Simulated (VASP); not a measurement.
# SiGe3Pt (P3m1) in VASP: further runs

The runs below take SiGe3Pt through single point, relaxation of cell and atoms, with PBE.

Program: VASP 6.6.1. These are calculated values, not measurements. Logs are shortened: lines on timing, memory, paths and dates and some standing lists are left out, and cuts for length are marked.

## (1) The cell of the first run

It takes space group P3m1 (No. 156, trigonal). Conventional cell: a = 4.053 Å, b = 4.053 Å, c = 7.636 Å, α = 90.00°, β = 90.00°, γ = 120.00°. Within 3.2 Å of Si (site symmetry 3m) lie 4 Ge at 2.46 Å. Ge (site symmetry 3m) has 3 Si at 2.46 Å and 1 Ge at 2.56 Å within 3.2 Å. Within 3.3 Å of Ge (site symmetry 3m) lie 3 Pt at 2.52 Å and 4 Ge at 2.56 to 3.00 Å. Ge (site symmetry 3m) has 1 Si at 2.46 Å and 3 Pt at 2.52 Å and 3 Ge at 3.00 Å within 3.2 Å. Within 3.3 Å of Pt (site symmetry 3m) lie 6 Ge at 2.52 Å.

## (2) Single point, PBE

The input, INCAR:

```
PREC     = Accurate       # precision mode
ENCUT    = 520            # plane-wave cutoff, eV
EDIFF    = 1E-6           # SCF threshold, eV
ISMEAR   = 0              # smearing method
SIGMA    = 0.2            # smearing width, eV
LREAL    = F              # projectors in reciprocal space
LASPH    = T              # aspherical terms in the spheres
NELM     = 100            # most SCF steps
ALGO     = Normal         # electronic algorithm
ISIF     = 2              # what is computed and relaxed
LWAVE    = F              # write WAVECAR
LCHARG   = F              # write CHGCAR
GGA      = PE             # functional
NBANDS   = 36             # bands
```

The input, KPOINTS:

```
regular mesh
0
Gamma
  5 5 3
```

The input, POSCAR:

```
SiGe3Pt
1.0
    4.0525659088      0.0000000000      0.0000000000
   -2.0262829544      3.5096250275      0.0000000000
    0.0000000000      0.0000000000      7.6361622065
Si Ge Pt
1 3 1
Direct
    0.0000000000      0.0000000000      0.4474614041
    0.6666666667      0.3333333333      0.5450532168
    0.6666666667      0.3333333333      0.8803616153
    0.0000000000      0.0000000000      0.1254870800
    0.3333333333      0.6666666667      0.0016366838
```

Potentials or basis: VASP PAW PBE potentials, release 64 (Si, Ge_d, Pt).

The run is started by

```
$ cat potpaw_PBE.64/Si/POTCAR potpaw_PBE.64/Ge_d/POTCAR potpaw_PBE.64/Pt/POTCAR > POTCAR
$ mpirun -np 1 vasp_std > vasp.out
```

OUTCAR:

```text
PREC = Accurate
   ENCUT = 520
   EDIFF = 1E-6
   ISMEAR = 0
   LREAL = F
   LASPH = T
   NELM = 100
   ISIF = 2
   GGA = PE

 ion  position               nearest neighbor table
   1  0.000  0.000  0.447-   2 2.46   2 2.46   2 2.46   4 2.46
   2  0.667  0.333  0.545-   1 2.46   1 2.46   1 2.46   3 2.56
   3  0.667  0.333  0.880-   5 2.52   5 2.52   5 2.52   2 2.56
   4  0.000  0.000  0.125-   1 2.46   5 2.52   5 2.52   5 2.52
   5  0.333  0.667  0.002-   3 2.52   3 2.52   3 2.52   4 2.52   4 2.52   4 2.52

  LATTYP: Found a hexagonal cell.
 ALAT       =     4.0525659088
 C/A-ratio  =     1.8842783506

  Lattice vectors:

 A1 = (   4.0525659088,   0.0000000000,   0.0000000000)
 A2 = (  -2.0262829544,   3.5096250275,   0.0000000000)
 A3 = (   0.0000000000,   0.0000000000,   7.6361622065)

Analysis of symmetry for initial positions (statically):
=====================================================================
 Subroutine PRICEL returns:
 Original cell was already a primitive cell.

 Routine SETGRP: Setting up the symmetry group for a
 hexagonal supercell.

 Subroutine GETGRP returns: Found  6 space group operations
 (whereof  6 operations were pure point group operations)
 out of a pool of 24 trial point group operations.

The static configuration has the point symmetry C_3v.

Analysis of symmetry for dynamics (positions and initial velocities):
=====================================================================
 Subroutine PRICEL returns:
 Original cell was already a primitive cell.

 Routine SETGRP: Setting up the symmetry group for a
 hexagonal supercell.

 Subroutine GETGRP returns: Found  6 space group operations
 (whereof  6 operations were pure point group operations)
 out of a pool of 24 trial point group operations.

The dynamic configuration has the point symmetry C_3v.

 Subroutine INISYM returns: Found  6 space group operations
 (whereof  6 operations are pure point group operations),
 and found     1 'primitive' translations

----------------------------------------------------------------------------------------

                                     Primitive cell

  volume of cell :     108.6090

  direct lattice vectors                    reciprocal lattice vectors
     4.052565909  0.000000000  0.000000000     0.246757245  0.142465362  0.000000000
    -2.026282954  3.509625027  0.000000000     0.000000000  0.284930724  0.000000000
     0.000000000  0.000000000  7.636162206     0.000000000  0.000000000  0.130955835

  length of vectors
     4.052565909  4.052565909  7.636162206     0.284930724  0.284930724  0.130955835

  position of ions in fractional coordinates (direct lattice)
     0.000000000  0.000000000  0.447461404
     0.666666667  0.333333333  0.545053217
     0.666666667  0.333333333  0.880361615
     0.000000000  0.000000000  0.125487080
     0.333333333  0.666666667  0.001636684

  ion indices of the primitive-cell ions
   primitive index   ion index
                 1           1
                 2           2
                 3           3
                 4           4
                 5           5

----------------------------------------------------------------------------------------

 KPOINTS: regular mesh

Automatic generation of k-mesh.
 Grid dimensions read from file:
 generate k-points for:    5    5    3

 Generating k-lattice:

  Cartesian coordinates                     Fractional coordinates (reciprocal lattice)
     0.049351449  0.028493072  0.000000000     0.200000000  0.000000000  0.000000000
     0.000000000  0.056986145  0.000000000     0.000000000  0.200000000  0.000000000
     0.000000000  0.000000000  0.043651945     0.000000000  0.000000000  0.333333333

  Length of vectors
     0.056986145  0.056986145  0.043651945

  Shift w.r.t. Gamma in fractional coordinates (k-lattice)
     0.000000000  0.000000000  0.000000000

 Subroutine IBZKPT returns following result:
 ===========================================

 Found     12 irreducible k-points:

 Following reciprocal coordinates:
            Coordinates               Weight
  0.000000  0.000000  0.000000      1.000000
  0.200000  0.000000  0.000000      6.000000
  0.400000  0.000000  0.000000      6.000000
  0.200000  0.200000  0.000000      6.000000
  0.400000  0.200000  0.000000      6.000000
  0.000000  0.000000  0.333333      2.000000
  0.200000  0.000000  0.333333      6.000000
  0.000000  0.200000  0.333333      6.000000
  0.400000  0.000000  0.333333      6.000000
  0.000000  0.400000  0.333333      6.000000
  0.200000  0.200000  0.333333     12.000000
  0.400000  0.200000  0.333333     12.000000
   k-points           NKPTS =     12   k-points in BZ     NKDIM =     12   number of bands    NBANDS=     36
   number of dos      NEDOS =    301   number of ions     NIONS =      5
   total plane-waves  NPLWV =  54000
   dimension x,y,z NGX =    30 NGY =   30 NGZ =   60
   dimension x,y,z NGXF=    60 NGYF=   60 NGZF=  120
   ions per type =               1   3   1
   NGX,Y,Z   is equivalent  to a cutoff of  12.31, 12.31, 13.06 a.u.
   NGXF,Y,Z  is equivalent  to a cutoff of  24.61, 24.61, 26.13 a.u.
 SYSTEM =  unknown system
   PREC   = accura    normal or accurate (medium, high low for compatibility)
   ISTART =      0    job   : 0-new  1-cont  2-samecut
   ICHARG =      2    charge: 1-file 2-atom 10-const
   ISPIN  =      1    spin polarized calculation?
   LNONCOLLINEAR =      F non collinear calculations
   LSORBIT =      F    spin-orbit coupling
   LASPH  =      T    aspherical Exc in radial PAW
   ENCUT  =  520.0 eV  38.22 Ry    6.18 a.u.   7.54  7.54 14.20*2*pi/ulx,y,z
   NELM   =    100;   NELMIN=  2; NELMDL= -5     # of ELM steps
   EDIFF  = 0.1E-05   stopping-criterion for ELM
   LREAL  =      F    real-space projection
   EDIFFG = 0.1E-04   stopping-criterion for IOM
   NSW    =      0    number of steps for IOM
   IBRION =     -1    ionic relax: 0-MD 1-quasi-New 2-CG
   NFREE  =      0    steps in history (QN), initial steepest desc. (CG)
   ISIF   =      2    stress and relaxation
   ISYM   =      2    0-nonsym 1-usesym 2-fastsym
   POTIM  = 0.5000    time-step for ionic-motion
   TEBEG  =    0.0;   TEEND  =   0.0 temperature during run
   PSTRESS=    0.0 pullay stress
   NELECT =      56.0000    total number of electrons
   NUPDOWN=      -1.0000    fix difference up-down
   EMIN   =  10.00;   EMAX   =-10.00  energy-range for DOS
   EFERMI =   0.00;   METHOD = LEGACY
   ISMEAR =     0;   SIGMA  =   0.20  broadening in eV -4-tet -1-fermi 0-gaus
   EFERMI_NEDOS =   21; number of points for ismear=-14 and -15
   IALGO  =     38    algorithm
   IMIX   =      4    mixing-type and parameters
     AMIX     =   0.40;   BMIX     =  1.00
     AMIX_MAG =   1.60;   BMIX_MAG =  1.00
  volume/ion in A,a.u.               =      21.72       146.59
  Fermi-wavevector in a.u.,A,eV,Ry     =   1.312750  2.480739 23.447108  1.723314
  Thomas-Fermi vector in A             =   2.443121
   LORBIT       =      0    0 simple, 1 ext, 2 COOP (PROOUT), +10 PAW based schemes
   GGA     = PE    functional components
   LHFCALC =     F    Hartree Fock is set to
   AEXX    =    0.0000 exact exchange contribution
   IVDW    =     0    specifies the selected vdW correction
   LEPSILON=     F    determine dielectric tensor
   LRPA    =     F    only Hartree local field effects (RPA)
 non-spin polarized calculation
 Gauss-broadening in eV      SIGMA  =   0.20
  energy-cutoff  :      520.00
  volume of cell :      108.61
 maximum number of plane-waves:      2951
 NGX is ok and might be reduce to    30
   NGX = 15   NGY = 15   NGZ = 29

 number of electron      55.9999987 magnetization

 Free energy of the ion-electron system (eV)
  ---------------------------------------------------
  ext. energy  EPLUGINS =         0.00000000
  ---------------------------------------------------
  free energy    TOTEN  =       -25.49880292 eV

  energy without entropy =      -25.43806496  energy(sigma->0) =      -25.46843394

 E-fermi :   5.5042     XC(G=0): -10.1068

 val. band max:        5.4967780255   @ k =   0.4000   0.2000   0.3333
 cond. band min:       5.5160412600   @ k =   0.2000   0.0000   0.0000
 fundamental gap:      0.0192632345
 Fermi energy:         5.5042254868

 k-point     1 :       0.0000    0.0000    0.0000
  band No.  band energies     occupation
      1     -19.2549      2.00000
      2     -19.1890      2.00000
      3     -19.1890      2.00000
      4     -19.1446      2.00000
      5     -19.1446      2.00000
      6     -19.1378      2.00000
[... 28 lines left out ...]
     35       9.9938      0.00000
     36      11.5157      0.00000

 k-point     2 :       0.2000    0.0000    0.0000
  band No.  band energies     occupation
      1     -19.2542      2.00000
      2     -19.1884      2.00000
      3     -19.1877      2.00000
      4     -19.1465      2.00000
      5     -19.1428      2.00000
      6     -19.1367      2.00000
[... 28 lines left out ...]
     35      10.7564      0.00000
     36      10.7827      0.00000

 k-point     3 :       0.4000    0.0000    0.0000
  band No.  band energies     occupation
      1     -19.2527      2.00000
      2     -19.1875      2.00000
      3     -19.1874      2.00000
      4     -19.1471      2.00000
      5     -19.1397      2.00000
      6     -19.1328      2.00000
[... 28 lines left out ...]
     35      10.8010      0.00000
     36      11.9036      0.00000

 k-point     4 :       0.2000    0.2000    0.0000
  band No.  band energies     occupation
      1     -19.2529      2.00000
      2     -19.1898      2.00000
      3     -19.1853      2.00000
      4     -19.1463      2.00000
      5     -19.1396      2.00000
      6     -19.1343      2.00000
[... 28 lines left out ...]
     35      10.4482      0.00000
     36      11.6694      0.00000

 k-point     5 :       0.4000    0.2000    0.0000
  band No.  band energies     occupation
      1     -19.2521      2.00000
      2     -19.1914      2.00000
      3     -19.1839      2.00000
      4     -19.1443      2.00000
      5     -19.1377      2.00000
      6     -19.1346      2.00000
[... 28 lines left out ...]
     35      11.7085      0.00000
     36      11.8216      0.00000

 k-point     6 :       0.0000    0.0000    0.3333
  band No.  band energies     occupation
      1     -19.2549      2.00000
      2     -19.1893      2.00000
      3     -19.1893      2.00000
      4     -19.1440      2.00000
      5     -19.1440      2.00000
      6     -19.1379      2.00000
[... 28 lines left out ...]
     35       9.9754      0.00000
     36      10.1318      0.00000

 k-point     7 :       0.2000    0.0000    0.3333
  band No.  band energies     occupation
      1     -19.2540      2.00000
      2     -19.1888      2.00000
      3     -19.1881      2.00000
      4     -19.1463      2.00000
      5     -19.1421      2.00000
      6     -19.1362      2.00000
[... 28 lines left out ...]
     35      10.3333      0.00000
     36      10.8414      0.00000

 k-point     8 :       0.0000    0.2000    0.3333
  band No.  band energies     occupation
      1     -19.2540      2.00000
      2     -19.1890      2.00000
      3     -19.1880      2.00000
      4     -19.1464      2.00000
      5     -19.1419      2.00000
      6     -19.1356      2.00000
[... 28 lines left out ...]
     35      10.6309      0.00000
     36      10.7406      0.00000

 k-point     9 :       0.4000    0.0000    0.3333
  band No.  band energies     occupation
      1     -19.2525      2.00000
      2     -19.1882      2.00000
      3     -19.1878      2.00000
      4     -19.1452      2.00000
      5     -19.1385      2.00000
      6     -19.1362      2.00000
[... 28 lines left out ...]
     35      11.6332      0.00000
     36      11.9971      0.00000

 k-point    10 :       0.0000    0.4000    0.3333
  band No.  band energies     occupation
      1     -19.2526      2.00000
      2     -19.1883      2.00000
      3     -19.1878      2.00000
      4     -19.1456      2.00000
      5     -19.1384      2.00000
      6     -19.1341      2.00000
[... 28 lines left out ...]
     35      11.8323      0.00000
     36      12.4006      0.00000

 k-point    11 :       0.2000    0.2000    0.3333
  band No.  band energies     occupation
      1     -19.2528      2.00000
      2     -19.1906      2.00000
      3     -19.1854      2.00000
      4     -19.1454      2.00000
      5     -19.1383      2.00000
      6     -19.1351      2.00000
[... 28 lines left out ...]
     35      10.4800      0.00000
     36      11.5480      0.00000

 k-point    12 :       0.4000    0.2000    0.3333
  band No.  band energies     occupation
      1     -19.2519      2.00000
      2     -19.1924      2.00000
      3     -19.1839      2.00000
      4     -19.1422      2.00000
      5     -19.1358      2.00000
      6     -19.1350      2.00000
[... 28 lines left out ...]
     35      11.5160      0.00000
     36      12.4403      0.00000

------------------------ aborting loop because EDIFF is reached ----------------------------------------

  FORCE on cell =-STRESS in cart. coord.  units (eV):
  Direction    XX          YY          ZZ          XY          YZ          ZX
  --------------------------------------------------------------------------------------
  -------------------------------------------------------------------------------------
  Total        0.0838409      0.0838409      0.0600279      0.0000000     -0.0000000      0.0000000
  in kB        1.2368031      1.2368031      0.8855183      0.0000000     -0.0000000      0.0000000
  external PRESSURE =       1.1197082 kB  Pullay stress =       0.0000000 kB

 VOLUME and BASIS-vectors are now :
 -----------------------------------------------------------------------------
  energy-cutoff  :      520.00
  volume of cell :      108.61
      direct lattice vectors                 reciprocal lattice vectors
     4.052565909  0.000000000  0.000000000     0.246757245  0.142465362  0.000000000
    -2.026282954  3.509625027  0.000000000     0.000000000  0.284930724  0.000000000
     0.000000000  0.000000000  7.636162206     0.000000000  0.000000000  0.130955835

 POSITION                                       TOTAL-FORCE (eV/Angst)
 -----------------------------------------------------------------------------------
      0.00000      0.00000      3.41689         0.000000     -0.000000      0.071319
      2.02628      1.16988      4.16211        -0.000000      0.000000     -0.056682
      2.02628      1.16988      6.72258         0.000000      0.000000     -0.039524
      0.00000      0.00000      0.95824        -0.000000     -0.000000      0.026896
     -0.00000      2.33975      0.01250         0.000000     -0.000000     -0.002009
 -----------------------------------------------------------------------------------
    total drift:                                0.000001     -0.000001      0.000637

  FREE ENERGIE OF THE ION-ELECTRON SYSTEM (eV)
  ---------------------------------------------------
  free  energy   TOTEN  =       -25.4988029156 eV

  energy  without entropy=      -25.4380649570  energy(sigma->0) =      -25.46843394
```

Wall time 28 s (1 thread of Intel Xeon 6975P-C (Granite Rapids), shared host); peak memory 0.24 GiB.

Results:

* Free energy: -25.4988 eV
* Pressure: 0.1 GPa
* Largest force: 0.071 eV/Å
* Band gap on the k mesh: zero (bands 28 and 29 overlap by 1.85 eV)

Forces on the atoms (eV/Å):
```
Si   0.000  0.000  0.071
Ge   0.000  0.000 -0.057
Ge   0.000  0.000 -0.040
Ge   0.000  0.000  0.027
Pt   0.000  0.000 -0.002
```

Caveat: spin-orbit coupling is left out, which moves the levels of the heavy elements.

(Part 1 of 2 ends here.)

The gap in the log of VASP goes by the Fermi energy; the results here count the filled bands.